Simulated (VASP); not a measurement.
Na3SBr, 5 atoms in the cell. It takes space group Pm-3m (No. 221, cubic). The conventional cell has a = 5.216 Å, b = 5.216 Å, c = 5.216 Å, α = 90.00°, β = 90.00°, γ = 90.00°. Br (site symmetry m-3m) has 12 Na at 3.69 Å and 8 S at 4.52 Å within 4.8 Å. Within 3.4 Å of S (site symmetry m-3m) lie 6 Na at 2.61 Å. Na (site symmetry 4/mmm) has 2 S at 2.61 Å within 3.4 Å. 

```yaml
Program: VASP 6.6.1
Task: single point
Functional: r2SCAN
Potentials_or_basis: VASP PAW PBE potentials, release 64 (Br, S, Na_pv)
Cutoff: 520 eV
k_mesh: 6 × 6 × 6
Occupations: gaussian, width 0.01 eV
Spin: no spin polarisation
Dipole_correction: no
Further_INCAR_settings: ALGO = Normal; EDIFF = 1e-06; NBANDS = 25
```

Potentials or basis: VASP PAW PBE potentials, release 64 (Br, S, Na_pv).

The run is started by

```bash
$ cat potpaw_PBE.64/Br/POTCAR potpaw_PBE.64/S/POTCAR potpaw_PBE.64/Na_pv/POTCAR > POTCAR
$ cp INCAR.step1 INCAR
$ mpirun -np 1 vasp_std > vasp.out
$ cp INCAR.step2 INCAR
$ mpirun -np 1 vasp_std > vasp.out
```

Hardware: 1 thread of Intel Xeon 8481C (shared host).

Q: Estimate the wall time of this run.

A: Run time: 93 s on 1 thread of Intel Xeon 8481C (shared host), peak memory 0.29 GiB. Counts: k points 20.
